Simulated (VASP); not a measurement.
# CsCl (Fm-3m) in VASP: further runs

CsCl is run at these levels: LDA; tasks: single point.

Program: VASP 6.6.1. These are calculated values, not measurements. Logs are shortened: lines on timing, memory, paths and dates and some standing lists are left out, and cuts for length are marked.

## 1. The cell of the first run

Symmetry: Fm-3m, No. 225, cubic system. Conventional cell: a = 6.925 Å, b = 6.925 Å, c = 6.925 Å, α = 90.00°, β = 90.00°, γ = 90.00°. Cs (site symmetry m-3m) has 6 Cl at 3.46 Å within 4.6 Å. Within 4.6 Å of Cl (site symmetry m-3m) lie 6 Cs at 3.46 Å.

## 2. Single point, LDA (41.51 Å³/atom)

INCAR reads:

```
SYSTEM = CsCl
PREC = Accurate
ENCUT = 500
EDIFF = 1E-6
ISMEAR = -1
SIGMA = 0.02
LREAL = .False.
LASPH = .True.
NELM = 120
ALGO = Normal
ISIF = 2
LWAVE = .False.
LCHARG = .False.
NBANDS = 15
GGA_COMPAT = .False.
```

KPOINTS reads:

```
regular mesh
0
Gamma
  6 6 6
  0 0 0
```

POSCAR reads:

```
CsCl
1.0
    0.0000000000      3.4625617524      3.4625617524
    3.4625617524      0.0000000000      3.4625617524
    3.4625617524      3.4625617524      0.0000000000
Cs Cl
1 1
Direct
    0.0000000000      0.0000000000      0.0000000000
    0.5000000000      0.5000000000      0.5000000000
```

Potentials or basis: VASP PAW LDA potentials, release 64 (Cs_sv, Cl).

Launch:

```sh
cat potpaw_LDA.64/Cs_sv/POTCAR potpaw_LDA.64/Cl/POTCAR > POTCAR
mpirun -np 1 vasp_std > vasp.out
```

OUTCAR:

```text
SYSTEM = CsCl
   PREC = Accurate
   ENCUT = 500
   EDIFF = 1E-6
   ISMEAR = -1
   LREAL = .False.
   LASPH = .True.
   NELM = 120
   ISIF = 2

 ion  position               nearest neighbor table
   1  0.000  0.000  0.000-
   2  0.500  0.500  0.500-

  LATTYP: Found a face centered cubic cell.
 ALAT       =     6.9251235048

  Lattice vectors:

 A1 = (   0.0000000000,   3.4625617524,   3.4625617524)
 A2 = (   3.4625617524,   0.0000000000,   3.4625617524)
 A3 = (   3.4625617524,   3.4625617524,   0.0000000000)

Analysis of symmetry for initial positions (statically):
=====================================================================
 Subroutine PRICEL returns:
 Original cell was already a primitive cell.

 Routine SETGRP: Setting up the symmetry group for a
 face centered cubic supercell.

 Subroutine GETGRP returns: Found 48 space group operations
 (whereof 48 operations were pure point group operations)
 out of a pool of 48 trial point group operations.

The static configuration has the point symmetry O_h .

Analysis of symmetry for dynamics (positions and initial velocities):
=====================================================================
 Subroutine PRICEL returns:
 Original cell was already a primitive cell.

 Routine SETGRP: Setting up the symmetry group for a
 face centered cubic supercell.

 Subroutine GETGRP returns: Found 48 space group operations
 (whereof 48 operations were pure point group operations)
 out of a pool of 48 trial point group operations.

The dynamic configuration has the point symmetry O_h .

 Subroutine INISYM returns: Found 48 space group operations
 (whereof 48 operations are pure point group operations),
 and found     1 'primitive' translations

----------------------------------------------------------------------------------------

                                     Primitive cell

  volume of cell :      83.0276

  direct lattice vectors                    reciprocal lattice vectors
     0.000000000  3.462561752  3.462561752    -0.144401757  0.144401757  0.144401757
     3.462561752  0.000000000  3.462561752     0.144401757 -0.144401757  0.144401757
     3.462561752  3.462561752  0.000000000     0.144401757  0.144401757 -0.144401757

  length of vectors
     4.896801791  4.896801791  4.896801791     0.250111179  0.250111179  0.250111179

  position of ions in fractional coordinates (direct lattice)
     0.000000000  0.000000000  0.000000000
     0.500000000  0.500000000  0.500000000

  ion indices of the primitive-cell ions
   primitive index   ion index
                 1           1
                 2           2

----------------------------------------------------------------------------------------

 KPOINTS: regular mesh

Automatic generation of k-mesh.
 Grid dimensions read from file:
 generate k-points for:    6    6    6

 Generating k-lattice:

  Cartesian coordinates                     Fractional coordinates (reciprocal lattice)
    -0.024066959  0.024066959  0.024066959     0.166666667  0.000000000  0.000000000
     0.024066959 -0.024066959  0.024066959     0.000000000  0.166666667  0.000000000
     0.024066959  0.024066959 -0.024066959     0.000000000  0.000000000  0.166666667

  Length of vectors
     0.041685197  0.041685197  0.041685197

  Shift w.r.t. Gamma in fractional coordinates (k-lattice)
     0.000000000  0.000000000  0.000000000

 Subroutine IBZKPT returns following result:
 ===========================================

 Found     16 irreducible k-points:

 Following reciprocal coordinates:
            Coordinates               Weight
  0.000000  0.000000  0.000000      1.000000
  0.166667  0.000000  0.000000      8.000000
  0.333333  0.000000  0.000000      8.000000
  0.500000  0.000000  0.000000      4.000000
  0.166667  0.166667  0.000000      6.000000
  0.333333  0.166667  0.000000     24.000000
[... 8 lines left out ...]
 -0.333333  0.333333  0.166667     24.000000
 -0.333333  0.500000  0.166667     12.000000
   k-points           NKPTS =     16   k-points in BZ     NKDIM =     16   number of bands    NBANDS=     15
   number of dos      NEDOS =    301   number of ions     NIONS =      2
   total plane-waves  NPLWV =  46656
   dimension x,y,z NGX =    36 NGY =   36 NGZ =   36
   dimension x,y,z NGXF=    72 NGYF=   72 NGZF=   72
   ions per type =               1   1
   NGX,Y,Z   is equivalent  to a cutoff of  12.22, 12.22, 12.22 a.u.
   NGXF,Y,Z  is equivalent  to a cutoff of  24.44, 24.44, 24.44 a.u.
 SYSTEM =  CsCl
   PREC   = accura    normal or accurate (medium, high low for compatibility)
   ISTART =      0    job   : 0-new  1-cont  2-samecut
   ICHARG =      2    charge: 1-file 2-atom 10-const
   ISPIN  =      1    spin polarized calculation?
   LNONCOLLINEAR =      F non collinear calculations
   LSORBIT =      F    spin-orbit coupling
   LASPH  =      T    aspherical Exc in radial PAW
   ENCUT  =  500.0 eV  36.75 Ry    6.06 a.u.   8.93  8.93  8.93*2*pi/ulx,y,z
   NELM   =    120;   NELMIN=  2; NELMDL= -5     # of ELM steps
   EDIFF  = 0.1E-05   stopping-criterion for ELM
   LREAL  =      F    real-space projection
   EDIFFG = 0.1E-04   stopping-criterion for IOM
   NSW    =      0    number of steps for IOM
   IBRION =     -1    ionic relax: 0-MD 1-quasi-New 2-CG
   NFREE  =      0    steps in history (QN), initial steepest desc. (CG)
   ISIF   =      2    stress and relaxation
   ISYM   =      2    0-nonsym 1-usesym 2-fastsym
   POTIM  = 0.5000    time-step for ionic-motion
   TEBEG  =    0.0;   TEEND  =   0.0 temperature during run
   PSTRESS=    0.0 pullay stress
   NELECT =      16.0000    total number of electrons
   NUPDOWN=      -1.0000    fix difference up-down
   EMIN   =  10.00;   EMAX   =-10.00  energy-range for DOS
   EFERMI =   0.00;   METHOD = LEGACY
   ISMEAR =    -1;   SIGMA  =   0.02  broadening in eV -4-tet -1-fermi 0-gaus
   EFERMI_NEDOS =   21; number of points for ismear=-14 and -15
   IALGO  =     38    algorithm
   IMIX   =      4    mixing-type and parameters
     AMIX     =   0.40;   BMIX     =  1.00
     AMIX_MAG =   1.60;   BMIX_MAG =  1.00
  volume/ion in A,a.u.               =      41.51       280.15
  Fermi-wavevector in a.u.,A,eV,Ry     =   0.945600  1.786924 12.165767  0.894159
  Thomas-Fermi vector in A             =   2.073517
   LORBIT       =      0    0 simple, 1 ext, 2 COOP (PROOUT), +10 PAW based schemes
   GGA     = CA    functional components
   LHFCALC =     F    Hartree Fock is set to
   AEXX    =    0.0000 exact exchange contribution
   IVDW    =     0    specifies the selected vdW correction
   LEPSILON=     F    determine dielectric tensor
   LRPA    =     F    only Hartree local field effects (RPA)
 non-spin polarized calculation
  energy-cutoff  :      500.00
  volume of cell :       83.03
 maximum number of plane-waves:      2126
   NGX = 17   NGY = 17   NGZ = 17

 number of electron      16.0000000 magnetization

 Free energy of the ion-electron system (eV)
  ---------------------------------------------------
  ext. energy  EPLUGINS =         0.00000000
  ---------------------------------------------------
  free energy    TOTEN  =        -7.22834452 eV

  energy without entropy =       -7.22834452  energy(sigma->0) =       -7.22834452

 E-fermi :  -1.1480     XC(G=0):  -7.7779

 val. band max:       -1.5980998077   @ k =   0.5000   0.5000   0.0000
 cond. band min:       2.9779344354   @ k =   0.0000   0.0000   0.0000
 fundamental gap:      4.5760342431
 Fermi energy:        -1.1479687327

 k-point     1 :       0.0000    0.0000    0.0000
  band No.  band energies     occupation
      1     -20.4369      2.00000
      2     -13.4212      2.00000
      3      -7.1458      2.00000
      4      -7.1458      2.00000
      5      -7.1458      2.00000
      6      -1.6352      2.00000
      7      -1.6352      2.00000
      8      -1.6352      2.00000
      9       2.9779      0.00000
     10       5.1990      0.00000
     11       5.1990      0.00000
     12       5.1990      0.00000
     13       6.1947      0.00000
     14       6.1947      0.00000
     15       8.7958      0.00000

 k-point     2 :       0.1667    0.0000    0.0000
  band No.  band energies     occupation
      1     -20.4264      2.00000
      2     -13.4400      2.00000
      3      -7.1785      2.00000
      4      -7.1493      2.00000
      5      -7.1493      2.00000
      6      -1.8536      2.00000
      7      -1.7430      2.00000
      8      -1.7430      2.00000
      9       3.5887      0.00000
     10       5.0612      0.00000
     11       5.5192      0.00000
     12       5.5192      0.00000
     13       6.6137      0.00000
     14       6.6137      0.00000
     15       9.7828      0.00000

 k-point     3 :       0.3333    0.0000    0.0000
  band No.  band energies     occupation
      1     -20.4052      2.00000
      2     -13.4777      2.00000
      3      -7.2433      2.00000
      4      -7.1557      2.00000
      5      -7.1557      2.00000
      6      -2.2095      2.00000
      7      -1.9440      2.00000
      8      -1.9440      2.00000
      9       4.7980      0.00000
     10       5.2445      0.00000
     11       6.3696      0.00000
     12       6.3696      0.00000
     13       7.6795      0.00000
     14       7.6795      0.00000
     15      10.3117      0.00000
[... 199 lines left out ...]
 k-point    15 :      -0.3333    0.3333    0.1667
  band No.  band energies     occupation
      1     -20.3861      2.00000
      2     -13.4636      2.00000
      3      -7.4404      2.00000
      4      -7.4217      2.00000
      5      -7.1774      2.00000
      6      -2.1098      2.00000
      7      -1.7618      2.00000
      8      -1.7277      2.00000
      9       5.0604      0.00000
     10       5.1708      0.00000
     11       6.5794      0.00000
     12       7.5547      0.00000
     13       8.1181      0.00000
     14       8.5475      0.00000
     15       9.3871      0.00000

 k-point    16 :      -0.3333    0.5000    0.1667
  band No.  band energies     occupation
      1     -20.3836      2.00000
      2     -13.4468      2.00000
      3      -7.5762      2.00000
      4      -7.4245      2.00000
      5      -7.2189      2.00000
      6      -1.9608      2.00000
      7      -1.6208      2.00000
      8      -1.6170      2.00000
      9       4.2366      0.00000
     10       5.9227      0.00000
     11       6.1594      0.00000
     12       7.6620      0.00000
     13       8.0174      0.00000
     14       8.7162      0.00000
     15       9.5567      0.00000

------------------------ aborting loop because EDIFF is reached ----------------------------------------

  FORCE on cell =-STRESS in cart. coord.  units (eV):
  Direction    XX          YY          ZZ          XY          YZ          ZX
  --------------------------------------------------------------------------------------
  -------------------------------------------------------------------------------------
  Total       -0.6559495     -0.6559495     -0.6559495     -0.0000000     -0.0000000      0.0000000
  in kB      -12.6578052    -12.6578052    -12.6578052     -0.0000000     -0.0000000      0.0000000
  external PRESSURE =     -12.6578052 kB  Pullay stress =       0.0000000 kB

 VOLUME and BASIS-vectors are now :
 -----------------------------------------------------------------------------
  energy-cutoff  :      500.00
  volume of cell :       83.03
      direct lattice vectors                 reciprocal lattice vectors
     0.000000000  3.462561752  3.462561752    -0.144401757  0.144401757  0.144401757
     3.462561752  0.000000000  3.462561752     0.144401757 -0.144401757  0.144401757
     3.462561752  3.462561752  0.000000000     0.144401757  0.144401757 -0.144401757

 POSITION                                       TOTAL-FORCE (eV/Angst)
 -----------------------------------------------------------------------------------
      0.00000      0.00000      0.00000         0.000000      0.000000      0.000000
      3.46256      3.46256      3.46256        -0.000000     -0.000000     -0.000000
 -----------------------------------------------------------------------------------
    total drift:                                0.000000      0.000000      0.000000

  FREE ENERGIE OF THE ION-ELECTRON SYSTEM (eV)
  ---------------------------------------------------
  free  energy   TOTEN  =        -7.2283445248 eV

  energy  without entropy=       -7.2283445248  energy(sigma->0) =       -7.22834452
```

Wall time 15 s (1 thread of Intel Xeon Platinum 8259CL at 2.50GHz (Skylake/Cascade Lake), shared host); peak memory 0.17 GiB.

Results:

| Property | Result |
| --- | --- |
| Free energy | -7.2283 eV |
| Pressure | -1.3 GPa |
| Band gap on the k mesh | 4.58 eV (least direct gap 4.61 eV) |

Levels at points of the mesh, in eV from the valence-band top:
| k point | band 6 | band 7 | band 8 | band 9 | band 10 | band 11 |
| --- | --- | --- | --- | --- | --- | --- |
| (0.00, 0.00, 0.00) | -0.04 | -0.04 | -0.04 | 4.58 | 6.80 | 6.80 |
| (0.50, 0.00, 0.00) | -0.76 | -0.44 | -0.44 | 6.73 | 7.52 | 8.63 |
| (0.50, 0.50, 0.00) | 0.00 | 0.00 | 0.00 | 5.15 | 7.18 | 8.88 |

Caveat: spin-orbit coupling is left out, which moves the levels of the heavy elements. A k mesh can miss the band edges.

## 3. Single point, LDA (42.81 Å³/atom)

This run uses another cell than the first one, of 42.81 Å³/atom.

INCAR reads:

```
SYSTEM = CsCl
PREC     = Accurate       ! precision mode
ENCUT    = 500            ! plane-wave cutoff, eV
EDIFF    = 1E-6           ! SCF threshold, eV
ISMEAR   = -1             ! smearing method
SIGMA    = 0.02           ! smearing width, eV
LREAL    = .False.        ! projectors in reciprocal space
LASPH    = .True.         ! aspherical terms in the spheres
NELM     = 120            ! most SCF steps
ALGO     = Normal         ! electronic algorithm
ISIF     = 2              ! what is computed and relaxed
LWAVE    = .False.        ! write WAVECAR
LCHARG   = .True.         ! write CHGCAR
GGA      = CA             ! functional
LELF     = .True.         ! ELF
LVHAR    = .True.       
NBANDS   = 15             ! bands
GGA_COMPAT= .False.
```

KPOINTS reads:

```
Automatic mesh
0
Gamma
  6 6 6
  0 0 0
```

POSCAR reads:

```
CsCl
1.0
    0.0000000000      3.4982607819      3.4982607819
    3.4982607819      0.0000000000      3.4982607819
    3.4982607819      3.4982607819      0.0000000000
Cs Cl
1 1
Direct
    0.0000000000      0.0000000000      0.0000000000
    0.5000000000      0.5000000000      0.5000000000
```

Potentials or basis: VASP PAW LDA potentials, release 64 (Cs_sv, Cl).

Launch:

```sh
cat potpaw_LDA.64/Cs_sv/POTCAR potpaw_LDA.64/Cl/POTCAR > POTCAR
mpirun -np 1 vasp_std > vasp.out
```

Wall time 16 s (1 thread of Intel Xeon Platinum 8259CL at 2.50GHz (Skylake/Cascade Lake), shared host); peak memory 0.17 GiB.

The run converged. Its results:

```
Free energy            : -7.2055 eV
Pressure               : -1.6 GPa
Band gap on the k mesh : 4.50 eV (least direct gap 4.52 eV)
```

Levels at points of the mesh, in eV from the valence-band top:
```csv
k point,band 4,band 5,band 6,band 7,band 8,band 9,band 10,band 11,band 12,band 13
"(0.00, 0.00, 0.00)",-5.60,-5.60,-0.02,-0.02,-0.02,4.50,6.79,6.79,6.79,7.76
"(0.50, 0.00, 0.00)",-5.62,-5.62,-0.71,-0.39,-0.39,6.66,7.42,8.54,8.54,10.47
"(0.50, 0.50, 0.00)",-5.78,-5.78,-0.01,0.00,0.00,5.19,7.07,8.78,8.82,9.56
```

Caveat: spin-orbit coupling is left out, which moves the levels of the heavy elements. A k mesh can miss the band edges.

[end of part 1 of 2]
